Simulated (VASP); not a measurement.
# BAs in VASP: single point with PBE+D3(BJ)

Aim: the single point of BAs with PBE+D3(BJ).

Program: VASP 6.6.1. These are calculated values, not measurements. Logs are shortened: lines on timing, memory, paths and dates and some standing lists are left out, and cuts for length are marked.

## Step 1: The cell of the first run

The cell holds a slab with vacuum, 2 atoms: a = 3.372 Å, b = 3.372 Å, c = 21.060 Å, α = 90.00°, β = 90.00°, γ = 120.00°.

## Step 2: Single point, PBE+D3(BJ)

Contents of INCAR:

```
PREC = Accurate
ENCUT = 420
EDIFF = 1E-6
ISMEAR = 0
SIGMA = 0.04
LREAL = F
LASPH = T
NELM = 120
ALGO = Normal
ISIF = 2
LWAVE = F
LCHARG = F
LDIPOL = T
IDIPOL = 3
DIPOL = 0.5 0.5 0.644
GGA = PE
IVDW = 12
NBANDS = 11
GGA_COMPAT = F
NELMDL = -8
```

Contents of KPOINTS:

```
Automatic mesh
0
Gamma
  12 12 1
```

Contents of POSCAR:

```
BAs
1.0
    3.3719663550      0.0000000000      0.0000000000
   -1.6859831775      2.9202085242      0.0000000000
    0.0000000000      0.0000000000     21.0600000000
B As
1 1
Direct
    0.3333333333      0.6666666667      0.6451320145
    0.0000000000      0.0000000000      0.6436362220
```

Potentials or basis: VASP PAW PBE potentials, release 64 (B, As).

Command:

```sh
> cat potpaw_PBE.64/B/POTCAR potpaw_PBE.64/As/POTCAR > POTCAR
> mpirun -np 1 vasp_std > vasp.out
```

OUTCAR:

```text
PREC = Accurate
   ENCUT = 420
   EDIFF = 1E-6
   ISMEAR = 0
   LREAL = F
   LASPH = T
   NELM = 120
   ISIF = 2
   GGA = PE
   IVDW = 12
   NELMDL = -8
 IVDW          = 12

 ion  position               nearest neighbor table
   1  0.333  0.667  0.645-   2 1.95   2 1.95   2 1.95
   2  0.000  0.000  0.644-   1 1.95   1 1.95   1 1.95

  LATTYP: Found a hexagonal cell.
 ALAT       =     3.3719663550
 C/A-ratio  =     6.2456139186

  Lattice vectors:

 A1 = (   3.3719663550,   0.0000000000,   0.0000000000)
 A2 = (  -1.6859831775,   2.9202085242,   0.0000000000)
 A3 = (   0.0000000000,   0.0000000000,  21.0600000000)

Analysis of symmetry for initial positions (statically):
=====================================================================
 Subroutine PRICEL returns:
 Original cell was already a primitive cell.

 Routine SETGRP: Setting up the symmetry group for a
 hexagonal supercell.

 Subroutine GETGRP returns: Found  6 space group operations
 (whereof  6 operations were pure point group operations)
 out of a pool of 24 trial point group operations.

The static configuration has the point symmetry C_3v.

Analysis of symmetry for dynamics (positions and initial velocities):
=====================================================================
 Subroutine PRICEL returns:
 Original cell was already a primitive cell.

 Routine SETGRP: Setting up the symmetry group for a
 hexagonal supercell.

 Subroutine GETGRP returns: Found  6 space group operations
 (whereof  6 operations were pure point group operations)
 out of a pool of 24 trial point group operations.

The dynamic configuration has the point symmetry C_3v.

 Subroutine INISYM returns: Found  6 space group operations
 (whereof  6 operations are pure point group operations),
 and found     1 'primitive' translations

----------------------------------------------------------------------------------------

                                     Primitive cell

  volume of cell :     207.3746

  direct lattice vectors                    reciprocal lattice vectors
     3.371966355  0.000000000  0.000000000     0.296562864  0.171220649  0.000000000
    -1.685983178  2.920208524  0.000000000     0.000000000  0.342441299  0.000000000
     0.000000000  0.000000000 21.060000000     0.000000000  0.000000000  0.047483381

  length of vectors
     3.371966355  3.371966355 21.060000000     0.342441299  0.342441299  0.047483381

  position of ions in fractional coordinates (direct lattice)
     0.333333333  0.666666667  0.645132014
     0.000000000  0.000000000  0.643636222

  ion indices of the primitive-cell ions
   primitive index   ion index
                 1           1
                 2           2

----------------------------------------------------------------------------------------

 KPOINTS: Automatic mesh

Automatic generation of k-mesh.
 Grid dimensions read from file:
 generate k-points for:   12   12    1

 Generating k-lattice:

  Cartesian coordinates                     Fractional coordinates (reciprocal lattice)
     0.024713572  0.014268387  0.000000000     0.083333333  0.000000000  0.000000000
     0.000000000  0.028536775  0.000000000     0.000000000  0.083333333  0.000000000
     0.000000000  0.000000000  0.047483381     0.000000000  0.000000000  1.000000000

  Length of vectors
     0.028536775  0.028536775  0.047483381

  Shift w.r.t. Gamma in fractional coordinates (k-lattice)
     0.000000000  0.000000000  0.000000000

 Subroutine IBZKPT returns following result:
 ===========================================

 Found     19 irreducible k-points:

 Following reciprocal coordinates:
            Coordinates               Weight
  0.000000  0.000000  0.000000      1.000000
  0.083333  0.000000  0.000000      6.000000
  0.166667 -0.000000  0.000000      6.000000
  0.250000 -0.000000  0.000000      6.000000
  0.333333 -0.000000  0.000000      6.000000
  0.416667  0.000000  0.000000      6.000000
[... 11 lines left out ...]
  0.333333  0.250000  0.000000     12.000000
  0.333333  0.333333  0.000000      2.000000
   k-points           NKPTS =     19   k-points in BZ     NKDIM =     19   number of bands    NBANDS=     11
   number of dos      NEDOS =    301   number of ions     NIONS =      2
   total plane-waves  NPLWV =  82944
   dimension x,y,z NGX =    24 NGY =   24 NGZ =  144
   dimension x,y,z NGXF=    48 NGYF=   48 NGZF=  288
   ions per type =               1   1
   NGX,Y,Z   is equivalent  to a cutoff of  11.83, 11.83, 11.37 a.u.
   NGXF,Y,Z  is equivalent  to a cutoff of  23.67, 23.67, 22.73 a.u.
 SYSTEM =  unknown system
   PREC   = accura    normal or accurate (medium, high low for compatibility)
   ISTART =      0    job   : 0-new  1-cont  2-samecut
   ICHARG =      2    charge: 1-file 2-atom 10-const
   ISPIN  =      1    spin polarized calculation?
   LNONCOLLINEAR =      F non collinear calculations
   LSORBIT =      F    spin-orbit coupling
   LASPH  =      T    aspherical Exc in radial PAW
   ENCUT  =  420.0 eV  30.87 Ry    5.56 a.u.   5.63  5.63 35.19*2*pi/ulx,y,z
   NELM   =    120;   NELMIN=  2; NELMDL= -8     # of ELM steps
   EDIFF  = 0.1E-05   stopping-criterion for ELM
   LREAL  =      F    real-space projection
   EDIFFG = 0.1E-04   stopping-criterion for IOM
   NSW    =      0    number of steps for IOM
   IBRION =     -1    ionic relax: 0-MD 1-quasi-New 2-CG
   NFREE  =      0    steps in history (QN), initial steepest desc. (CG)
   ISIF   =      2    stress and relaxation
   ISYM   =      2    0-nonsym 1-usesym 2-fastsym
   POTIM  = 0.5000    time-step for ionic-motion
   TEBEG  =    0.0;   TEEND  =   0.0 temperature during run
   PSTRESS=    0.0 pullay stress
   NELECT =       8.0000    total number of electrons
   NUPDOWN=      -1.0000    fix difference up-down
   EMIN   =  10.00;   EMAX   =-10.00  energy-range for DOS
   EFERMI =   0.00;   METHOD = LEGACY
   ISMEAR =     0;   SIGMA  =   0.04  broadening in eV -4-tet -1-fermi 0-gaus
   EFERMI_NEDOS =   21; number of points for ismear=-14 and -15
   IALGO  =     38    algorithm
   IMIX   =      4    mixing-type and parameters
     AMIX     =   0.40;   BMIX     =  1.00
     AMIX_MAG =   1.60;   BMIX_MAG =  1.00
  volume/ion in A,a.u.               =     103.69       699.72
  Fermi-wavevector in a.u.,A,eV,Ry     =   0.553163  1.045326  4.163235  0.305989
  Thomas-Fermi vector in A             =   1.585917
   LORBIT       =      0    0 simple, 1 ext, 2 COOP (PROOUT), +10 PAW based schemes
   GGA     = PE    functional components
   LHFCALC =     F    Hartree Fock is set to
   AEXX    =    0.0000 exact exchange contribution
   IVDW    =    12    specifies the selected vdW correction
   LEPSILON=     F    determine dielectric tensor
   LRPA    =     F    only Hartree local field effects (RPA)
 non-spin polarized calculation
 Gauss-broadening in eV      SIGMA  =   0.04
  energy-cutoff  :      420.00
  volume of cell :      207.37
 maximum number of plane-waves:      4087
 NGX is ok and might be reduce to    24
   NGX = 11   NGY = 11   NGZ = 71

 dipolmoment           0.000000      0.000000     -0.000001 electrons x Angstroem

 number of electron       7.9999999 magnetization

 dipolmoment           0.000000      0.000000      0.001440 electrons x Angstroem

 Free energy of the ion-electron system (eV)
  ---------------------------------------------------
  ext. energy  EPLUGINS =         0.00000000
  ---------------------------------------------------
  free energy    TOTEN  =       -10.63945498 eV

  energy without entropy =      -10.63945498  energy(sigma->0) =      -10.63945498

 E-fermi :  -3.2409     XC(G=0):  -2.0664

 val. band max:       -3.4848266689   @ k =   0.3333   0.3333   0.0000
 cond. band min:      -2.7416922499   @ k =   0.3333   0.3333   0.0000
 fundamental gap:      0.7431344190
 Fermi energy:        -3.2408944565

 k-point     1 :       0.0000    0.0000    0.0000
  band No.  band energies     occupation
      1     -17.3546      2.00000
      2      -7.4522      2.00000
      3      -5.0009      2.00000
      4      -5.0009      2.00000
      5       0.1142      0.00000
      6       0.4349      0.00000
      7       1.1583      0.00000
      8       1.3669      0.00000
      9       1.3669      0.00000
     10       1.4804      0.00000
     11       2.3902      0.00000

 k-point     2 :       0.0833    0.0000    0.0000
  band No.  band energies     occupation
      1     -17.2575      2.00000
      2      -7.3425      2.00000
      3      -5.6357      2.00000
      4      -5.2137      2.00000
      5       0.2361      0.00000
      6       0.5550      0.00000
      7       1.2764      0.00000
      8       1.5923      0.00000
      9       1.6743      0.00000
     10       1.7912      0.00000
     11       2.5045      0.00000

 k-point     3 :       0.1667   -0.0000    0.0000
  band No.  band energies     occupation
      1     -16.9698      2.00000
      2      -7.0248      2.00000
      3      -7.0113      2.00000
      4      -5.7066      2.00000
      5       0.2201      0.00000
      6       0.6196      0.00000
      7       1.6215      0.00000
      8       1.9650      0.00000
      9       2.5846      0.00000
     10       2.8460      0.00000
     11       2.9125      0.00000
[... 197 lines left out ...]
 k-point    18 :       0.3333    0.2500    0.0000
  band No.  band energies     occupation
      1     -14.6030      2.00000
      2     -11.3467      2.00000
      3      -9.1394      2.00000
      4      -3.9823      2.00000
      5      -2.2666      0.00000
      6       2.5051      0.00000
      7       3.2036      0.00000
      8       4.2846      0.00000
      9       5.0983      0.00000
     10       5.7850      0.00000
     11       5.9972      0.00000

 k-point    19 :       0.3333    0.3333    0.0000
  band No.  band energies     occupation
      1     -14.4183      2.00000
      2     -11.4047      2.00000
      3      -9.5133      2.00000
      4      -3.4848      2.00000
      5      -2.7417      0.00000
      6       2.9077      0.00000
      7       3.1746      0.00000
      8       5.0039      0.00000
      9       5.6949      0.00000
     10       6.0516      0.00000
     11       6.4903      0.00000

------------------------ aborting loop because EDIFF is reached ----------------------------------------

 vacuum level on the upper side and lower side of the slab       (xc-potential included)        -0.162        -0.188

 Edisp (eV)   -0.26298

 E8    (eV) :    -0.1116

  FORCE on cell =-STRESS in cart. coord.  units (eV):
  Direction    XX          YY          ZZ          XY          YZ          ZX
  --------------------------------------------------------------------------------------
  -------------------------------------------------------------------------------------
  Total       0.28979     0.28979    -0.00768     0.00000     0.00000    -0.00000
  in kB       2.23894     2.23894    -0.05932     0.00000     0.00000    -0.00000
  external pressure =        1.47 kB  Pullay stress =        0.00 kB

 VOLUME and BASIS-vectors are now :
 -----------------------------------------------------------------------------
  energy-cutoff  :      420.00
  volume of cell :      207.37
      direct lattice vectors                 reciprocal lattice vectors
     3.371966355  0.000000000  0.000000000     0.296562864  0.171220649  0.000000000
    -1.685983178  2.920208524  0.000000000     0.000000000  0.342441299  0.000000000
     0.000000000  0.000000000 21.060000000     0.000000000  0.000000000  0.047483381

 POSITION                                       TOTAL-FORCE (eV/Angst)
 -----------------------------------------------------------------------------------
     -0.00000      1.94681     13.58648         0.000000     -0.000000     -0.035365
      0.00000      0.00000     13.55498        -0.000000      0.000000      0.035365
 -----------------------------------------------------------------------------------
    total drift:                               -0.000000      0.000000     -0.000085

  FREE ENERGIE OF THE ION-ELECTRON SYSTEM (eV)
  ---------------------------------------------------
  free  energy   TOTEN  =       -10.9024363880 eV

  energy  without entropy=      -10.9024363880  energy(sigma->0) =      -10.90243639

 vacuum level on the upper side and lower side of the slab         1.274         1.246
```

Run time: 49 s. Hardware: 1 thread of Intel Xeon 8481C, shared host; peak memory 0.28 GiB.

Results:

* Free energy: -10.9024 eV
* Largest force: 0.035 eV/Å
* Band gap on the k mesh: 0.74 eV
* Dispersion energy per atom: -0.131 eV

Forces in eV/Å, atoms in the order of the input:
```
B    0.000  0.000 -0.035
As   0.000  0.000  0.035
```

Levels at points of the mesh, in eV from the valence-band top:
```
           k point  band 1  band 2  band 3  band 4  band 5  band 6  band 7  band 8
(0.00, 0.00, 0.00)  -13.87   -3.97   -1.52   -1.52    3.60    3.92    4.64    4.85
(0.50, 0.00, 0.00)  -11.44   -8.25   -3.60   -1.06    1.44    2.54    7.49    8.09
```

Caveat: semilocal functionals underestimate gaps, and a narrow one can read as zero.
